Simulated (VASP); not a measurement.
Write the native input for VASP 6.6.1 that does the following.

- Task: single point
- Functional: r2SCAN
- Potentials or basis: VASP PAW PBE potentials, release 64 (S, Sb)
- Cutoff: 550 eV
- k mesh: 5 × 5 × 5
- Occupations: fermi-dirac, width 0.1 eV
- Spin: no spin polarisation
- Dipole correction: no
- Further INCAR settings: ALGO = Normal; EDIFF = 1e-06; NBANDS = 12

The system is SbS.

```
S Sb
1.0
     0.00000    2.99169    2.99169
     2.99169    0.00000    2.99169
     2.99169    2.99169    0.00000
S Sb
1 1
Direct
  0.00000 0.00000 0.00000
  0.50000 0.50000 0.50000
```

The input as run:

POSCAR

```
SbS
1.0
    0.0000000000      2.9916870000      2.9916870000
    2.9916870000      0.0000000000      2.9916870000
    2.9916870000      2.9916870000      0.0000000000
S Sb
1 1
Direct
    0.0000000000      0.0000000000      0.0000000000
    0.5000000000      0.5000000000      0.5000000000
```

INCAR.step1

```
PREC = Accurate
ENCUT = 550
ISMEAR = -1
SIGMA = 0.1
LREAL = F
LASPH = T
NELM = 120
NBANDS = 12
GGA = PE
ALGO = Normal
EDIFF = 1E-5
LWAVE = T
LCHARG = F
GGA_COMPAT = F
```

INCAR.step2

```
PREC = Accurate
ENCUT = 550
EDIFF = 1E-6
ISMEAR = -1
SIGMA = 0.1
LREAL = F
LASPH = T
NELM = 120
ALGO = Normal
ISIF = 2
LWAVE = F
LCHARG = F
METAGGA = R2SCAN
LMIXTAU = T
NBANDS = 12
ISTART = 1
GGA_COMPAT = F
```

KPOINTS

```
Automatic mesh
0
Gamma
  5 5 5
```

Potentials or basis: VASP PAW PBE potentials, release 64 (S, Sb).

Command:

```bash
$ cat potpaw_PBE.64/S/POTCAR potpaw_PBE.64/Sb/POTCAR > POTCAR
$ cp INCAR.step1 INCAR
$ mpirun -np 1 vasp_std > vasp.out
$ cp INCAR.step2 INCAR
$ mpirun -np 1 vasp_std > vasp.out
```

It gave:

```yaml
Pressure: -6.1 GPa
Band_gap_on_the_k_mesh: zero (an odd number of electrons rules out a gap without spin polarisation)
```

Caveat: the k points lie up to 0.36 Å⁻¹ apart, too coarse for converged energies and pressures of a metal; the PAW data sets were made with another functional, which shifts forces and pressure a little; spin-orbit coupling is left out, which moves the levels of the heavy elements; an odd number of electrons without spin polarisation forces a metal; a magnetic or distorted state may lie lower.

Run time: 18 s on 1 thread of Intel Xeon 8481C, with other jobs on the host, peak memory 0.19 GiB.
